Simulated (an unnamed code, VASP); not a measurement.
**Cd in VASP and in the unnamed code**

The input INCAR:

```
ALGO = Normal ; EDIFF = 1E-8
ENCUT = 520 ; GGA = PS
ISIF = 2 ; ISMEAR = -1
LASPH = T ; LCHARG = F
LEFG = T ; LREAL = F
LWAVE = F ; NBANDS = 19
NELM = 100 ; PREC = Accurate
SIGMA = 0.05
```

File KPOINTS:

```
k-points
0
Gamma
  14 14 7
```

File POSCAR:

```
Cd
1.0
    2.9788725081      0.0000000000      0.0000000000
   -1.4894362540      2.5797792666      0.0000000000
    0.0000000000      0.0000000000      5.4491205000
Cd
2
Direct
    0.3333333333      0.6666666667      0.2500000000
    0.6666666667      0.3333333333      0.7500000000
```

Input for the unnamed code:

```yaml
crystal:
  lattice:
    - [2.9788725081, 0.0, 0.0]
    - [-1.489436254, 2.5797792666, 0.0]
    - [0.0, 0.0, 5.4491205]
  atoms:
    - { symbol: Cd, position: [0.3333333333, 0.6666666667, 0.25] }
    - { symbol: Cd, position: [0.6666666667, 0.3333333333, 0.75] }
kpoints:
  mp_grid: { grid: [14, 14, 7] }
scf:
  occupations: { method: fermi_dirac, width: 0.05 }
hamiltonian:
  xc: pbesol
  pseudopotentials: { kind: paw }
output:
  forces: true
  stress: true
  eigenvalues: true
  efg: { contact_densities: true }
  write_density: true
  write_potential: true
  elf: true
  volumetric_format: npy
```

Change from the starting cell: zz strain of -3 %, PAW files.

Alike in both runs: task electric field gradients; functional PBEsol; k mesh 14 × 14 × 7; occupations fermi-dirac, width 0.05 eV; no spin polarisation.

|  | VASP | unnamed code |
| --- | --- | --- |
| version | VASP 6.6.1 | unnamed code |
| potentials or method | VASP PAW PBE potentials, release 64 (Cd) | PAW with the unnamed code's default frozen-core files, scalar-relativistic |
| plane-wave cutoff (eV) | 520 | 420 |
| valence electrons in the cell | 24 | 40 |

The unnamed code gave:

| Property | Result |
| --- | --- |
| pressure (GPa) | -0.2 |
| traceless stress, the component that is largest in VASP (GPa) | -0.14 |
| size of Vzz on the site where it differs most (V/Å²) | 61.9 |

Q: Estimate VASP's values.

A: Pressure (GPa): 0.2; traceless stress, the component that is largest in VASP (GPa): -0.28; size of Vzz on the site where it differs most (V/Å²): 67.9.

VASP's potentials were made for PBE, not for PBEsol. VASP's potentials hold 24 valence electrons a cell and the unnamed code's 40, so a difference there can come from the potentials and not from the codes.

Cost of the runs:

|  | VASP | unnamed code |
| --- | --- | --- |
| wall time | not given | 3 s |
| run on | 1 core | 1 thread |
| processor | AMD EPYC 9R14 (Zen 4) | Intel Xeon 6975P-C (Granite Rapids) |
| launch command | `mpirun -np 1 vasp_std > vasp.out` | `dft run input.yaml --threads 1 --pin off --max-ram 3072MiB --backend cpu --events-out ev --progress --plain --runs-dir out` |

Each time is that of a single run on a shared host, so it is rough. A time includes anything else that the run computed. The unnamed code was a development build.
